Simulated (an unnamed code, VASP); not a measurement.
Ge2Sb2Te5 in VASP and in the unnamed code

```
CELL_PARAMETERS angstrom
4.23175 0.00000 0.00000
-2.11588 3.66480 0.00000
0.00000 0.00000 16.85003
ATOMIC_POSITIONS crystal
Te 0.00000 0.00000 0.00000
Te 0.33333 0.66667 0.19944
Te 0.66667 0.33333 0.80056
Te 0.66667 0.33333 0.42095
Te 0.33333 0.66667 0.57905
Ge 0.66667 0.33333 0.10083
Ge 0.33333 0.66667 0.89917
Sb 0.00000 0.00000 0.31837
Sb 0.00000 0.00000 0.68163
```

Alike in both runs: functional PBE; dispersion D3(BJ); k mesh 10 × 10 × 2; occupations gaussian, width 0.02 eV; no spin polarisation.

The unnamed code relaxed the structure, and its values are those at the end. VASP's run is a single point on that final structure, the one shown.

|  | VASP | unnamed code |
| --- | --- | --- |
| version | VASP 6.6.1 | unnamed code |
| potentials or method | VASP PAW PBE potentials, release 64 (Te, Ge_d, Sb) | scalar-relativistic, plane waves, PAW |
| plane-wave cutoff (eV) | 500 | 420 |
| valence electrons in the cell | 68 | 138 |

|  | VASP | unnamed code | unnamed code less VASP |
| --- | --- | --- | --- |
| gap on the k mesh at the Fermi level (eV) | 0.11 | 0.11 | +0.009 |
| least direct gap on the mesh (eV) | 0.11 | 0.11 | +0.009 |
| pressure (GPa) | -0.1 | 0.0 | +0.08 |
| rms of the force components (eV/Å) | 0.009 | 0.000 | -0.0086 |

VASP's potentials hold 68 valence electrons a cell and the unnamed code's 138, so a difference there can come from the potentials and not from the codes. The unnamed code's warnings: dispersion switch in reach, relaxed geometry near dispersion switch.

Neither program's run includes spin-orbit coupling.

Time and hardware:

|  | VASP | unnamed code |
| --- | --- | --- |
| wall time | not given | 57 s |
| run on | 1 core | 8 threads |
| processor | virtual AMD Turin | Intel Xeon Platinum 8259CL (Skylake/Cascade Lake) |
| launch command | `mpirun -np 1 vasp_std > vasp.out` | `dft run input.yaml --threads 8 --pin off --max-ram 24576MiB --backend cpu --events-out ev --progress --plain --runs-dir out` |

Each time is that of a single run on a shared host, so it is rough. The unnamed code's time covers its whole relaxation, of 8 steps. The unnamed code was a development build.
